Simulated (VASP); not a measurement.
# MgO (Fm-3m) in VASP: vibrations by perturbation theory with PBE

Aim: the vibrations by perturbation theory of MgO with PBE.

Everything below comes from runs of VASP 6.6.1. Logs are shortened: lines on timing, memory, paths and dates and some standing lists are left out, and cuts for length are marked.

## 1. The cell of the first run

The structure is cubic, space group Fm-3m (No. 225). Conventional cell: a = 4.254 Å, b = 4.254 Å, c = 4.254 Å, α = 90.00°, β = 90.00°, γ = 90.00°. Mg (site symmetry m-3m) has 6 O at 2.13 Å within 2.8 Å. Within 2.8 Å of O (site symmetry m-3m) lie 6 Mg at 2.13 Å.

## 2. Vibrations by perturbation theory, PBE

Contents of INCAR:

```
PREC = Accurate
ENCUT = 600
EDIFF = 1E-8
ISMEAR = 0
SIGMA = 0.01
LREAL = False
LASPH = True
NELM = 120
ALGO = Normal
ISIF = 2
LWAVE = False
LCHARG = False
GGA = PE
NBANDS = 11
IBRION = 8
NSW = 1
LEPSILON = True
GGA_COMPAT = False
```

Contents of KPOINTS:

```
regular mesh
0
Gamma
  8 8 8
```

Contents of POSCAR:

```
MgO
1.0
    0.0000000000      2.1272347855      2.1272347855
    2.1272347855      0.0000000000      2.1272347855
    2.1272347855      2.1272347855      0.0000000000
Mg O
1 1
Direct
    0.0000000000      0.0000000000      0.0000000000
    0.5000000000      0.5000000000      0.5000000000
```

Potentials or basis: VASP PAW PBE potentials, release 64 (Mg, O).

Started as:

```sh
$ cat potpaw_PBE.64/Mg/POTCAR potpaw_PBE.64/O/POTCAR > POTCAR
$ mpirun -np 1 vasp_std > vasp.out
```

OUTCAR:

```text
PREC = Accurate
   ENCUT = 600
   EDIFF = 1E-8
   ISMEAR = 0
   LREAL = False
   LASPH = True
   NELM = 120
   ISIF = 2
   GGA = PE
   IBRION = 8
   NSW = 1
   LEPSILON = True

 ion  position               nearest neighbor table
   1  0.000  0.000  0.000-   2 2.13   2 2.13   2 2.13   2 2.13   2 2.13   2 2.13
   2  0.500  0.500  0.500-   1 2.13   1 2.13   1 2.13   1 2.13   1 2.13   1 2.13

  LATTYP: Found a face centered cubic cell.
 ALAT       =     4.2544695710

  Lattice vectors:

 A1 = (   0.0000000000,   2.1272347855,   2.1272347855)
 A2 = (   2.1272347855,   0.0000000000,   2.1272347855)
 A3 = (   2.1272347855,   2.1272347855,   0.0000000000)

Analysis of symmetry for initial positions (statically):
=====================================================================
 Subroutine PRICEL returns:
 Original cell was already a primitive cell.

 Routine SETGRP: Setting up the symmetry group for a
 face centered cubic supercell.

 Subroutine GETGRP returns: Found 48 space group operations
 (whereof 48 operations were pure point group operations)
 out of a pool of 48 trial point group operations.

The static configuration has the point symmetry O_h .

Analysis of symmetry for dynamics (positions and initial velocities):
=====================================================================
 Subroutine PRICEL returns:
 Original cell was already a primitive cell.

 Routine SETGRP: Setting up the symmetry group for a
 face centered cubic supercell.

 Subroutine GETGRP returns: Found 48 space group operations
 (whereof 48 operations were pure point group operations)
 out of a pool of 48 trial point group operations.

The dynamic configuration has the point symmetry O_h .

 Subroutine INISYM returns: Found 48 space group operations
 (whereof 48 operations are pure point group operations),
 and found     1 'primitive' translations

----------------------------------------------------------------------------------------
[... 568 lines left out ...]

 MACROSCOPIC STATIC DIELECTRIC TENSOR (including local field effects in DFT)
 ------------------------------------------------------
           3.173345     0.000000     0.000000
           0.000000     3.173345     0.000000
           0.000000     0.000000     3.173345
 ------------------------------------------------------

 PIEZOELECTRIC TENSOR (including local field effects)  for field in x, y, z        (e  Angst)
          XX          YY          ZZ          XY          YZ          ZX
  --------------------------------------------------------------------------------
  x     0.00000     0.00000     0.00000     0.00000     0.00000     0.00000
  y     0.00000     0.00000     0.00000     0.00000     0.00000     0.00000
  z     0.00000     0.00000     0.00000     0.00000     0.00000     0.00000

 PIEZOELECTRIC TENSOR (including local field effects)  for field in x, y, z        (C/m^2)
          XX          YY          ZZ          XY          YZ          ZX
  --------------------------------------------------------------------------------
  x     0.00000     0.00000     0.00000     0.00000     0.00000     0.00000
  y     0.00000     0.00000     0.00000     0.00000     0.00000     0.00000
  z     0.00000     0.00000     0.00000     0.00000     0.00000     0.00000

 BORN EFFECTIVE CHARGES (including local field effects) (in |e|, cummulative output)
 ---------------------------------------------------------------------------------
 ion    1
    1     1.98182     0.00000     0.00000
    2    -0.00000     1.98182     0.00000
    3     0.00000     0.00000     1.98182
 ion    2
    1    -1.98182    -0.00000     0.00000
    2     0.00000    -1.98182     0.00000
    3     0.00000     0.00000    -1.98182

 INTERNAL STRAIN TENSOR FOR ION    2 for displacements in x,y,z  (eV/Angst):
          X           Y           Z          XY          YZ          ZX
  --------------------------------------------------------------------------------
  x     0.00000     0.00000     0.00000     0.00000     0.00000     0.00000
  y     0.00000     0.00000     0.00000     0.00000     0.00000     0.00000
  z     0.00000     0.00000     0.00000     0.00000     0.00000     0.00000

 SECOND DERIVATIVES (NOT SYMMETRIZED)
 ------------------------------------
               1X          1Y          1Z          2X          2Y          2Z
  1X    -4.774305    0.000000    0.000000    4.774305    0.000000    0.000000
  1Y     0.000000   -4.774305    0.000000    0.000000    4.774305    0.000000
  1Z     0.000000    0.000000   -4.774305    0.000000    0.000000    4.774305
  2X     4.792188    0.000000    0.000000   -4.792188    0.000000    0.000000
  2Y     0.000000    4.792188    0.000000    0.000000   -4.792188    0.000000
  2Z     0.000000    0.000000    4.792188    0.000000    0.000000   -4.792188

 Eigenvectors and eigenvalues of the dynamical matrix
 ----------------------------------------------------

   1 f  =   11.009500 THz    69.174726 2PiTHz  367.237378 cm-1    45.531611 meV
             X         Y         Z           dx          dy          dz
      0.000000  0.000000  0.000000     0.000000    0.629348    0.000000
      2.127235  2.127235  2.127235     0.000000   -0.777124    0.000000
[... 21 lines left out ...]
   6 f/i=    0.010066 THz     0.063246 2PiTHz    0.335764 cm-1     0.041629 meV
             X         Y         Z           dx          dy          dz
      0.000000  0.000000  0.000000     0.000000    0.000000    0.777124
      2.127235  2.127235  2.127235     0.000000    0.000000    0.629348

--------------------------------------------------------------------------------------------------------

 MACROSCOPIC STATIC DIELECTRIC TENSOR IONIC CONTRIBUTION
 ------------------------------------------------------
           7.717834     0.000000     0.000000
           0.000000     7.717834     0.000000
           0.000000     0.000000     7.717834
 ------------------------------------------------------

 ELASTIC MODULI CONTR FROM IONIC RELAXATION (kBar)
 Direction    XX          YY          ZZ          XY          YZ          ZX
 --------------------------------------------------------------------------------
 XX           0.0000      0.0000      0.0000      0.0000      0.0000      0.0000
 YY           0.0000      0.0000      0.0000      0.0000      0.0000      0.0000
 ZZ           0.0000      0.0000      0.0000      0.0000      0.0000      0.0000
 XY           0.0000      0.0000      0.0000      0.0000      0.0000      0.0000
 YZ           0.0000      0.0000      0.0000      0.0000      0.0000      0.0000
 ZX           0.0000      0.0000      0.0000      0.0000      0.0000      0.0000
 --------------------------------------------------------------------------------

 PIEZOELECTRIC TENSOR IONIC CONTR  for field in x, y, z        (C/m^2)
          XX          YY          ZZ          XY          YZ          ZX
  --------------------------------------------------------------------------------
  x     0.00000     0.00000     0.00000     0.00000     0.00000     0.00000
  y     0.00000     0.00000     0.00000     0.00000     0.00000     0.00000
  z     0.00000     0.00000     0.00000     0.00000     0.00000     0.00000
```

OSZICAR:

```text
N       E                     dE             d eps       ncg     rms          rms(c)
DAV:   1     0.175765706254E+02    0.17577E+02   -0.49878E+03   710   0.731E+02
DAV:   2    -0.127034460961E+02   -0.30280E+02   -0.29440E+02   751   0.144E+02
DAV:   3    -0.134676677060E+02   -0.76422E+00   -0.76352E+00   792   0.203E+01
DAV:   4    -0.134696065323E+02   -0.19388E-02   -0.19388E-02   698   0.116E+00
[... 128 lines left out ...]
RMM:   7    -0.360523497584E+00    0.99461E-05   -0.17657E-08  2149   0.120E-03    0.106E-04
RMM:   8    -0.360523206606E+00    0.29098E-06   -0.26450E-10  2223   0.727E-05    0.365E-05
RMM:   9    -0.360523315591E+00   -0.10898E-06   -0.25392E-10  2254   0.634E-05    0.407E-06
RMM:  10    -0.360523270165E+00    0.45426E-07   -0.22330E-10  2065   0.130E-05    0.154E-06
RMM:  11    -0.360523275079E+00   -0.49134E-08   -0.22456E-10  1889   0.110E-05    0.129E-07
 Linear response finished
```

Run time: 1.9 min. Hardware: 1 thread of Intel Xeon 8481C, shared host; peak memory 0.18 GiB.

What came out:

* Electronic dielectric tensor (diagonal): 3.17
* Born charges (mean of the diagonal): Mg +1.98; O -1.98 e
* Highest phonon frequency at Γ, LO-TO splitting left out: 367 cm⁻¹

Phonon frequencies in cm⁻¹ (negative: imaginary):
| q point | frequencies |
| --- | --- |
| (0.000, 0.000, 0.000) | 0 0 0 367 367 367 |

Electronic dielectric tensor:
```
3.17 0.00 0.00
0.00 3.17 0.00
0.00 0.00 3.17
```

Born effective charge tensors (e):
atom 1, Mg
```
1.98 0.00 0.00
0.00 1.98 0.00
0.00 0.00 1.98
```
atom 2, O
```
-1.98  0.00  0.00
 0.00 -1.98  0.00
 0.00  0.00 -1.98
```

Caveat: the cell stands under pressure or tension, which shifts response properties.
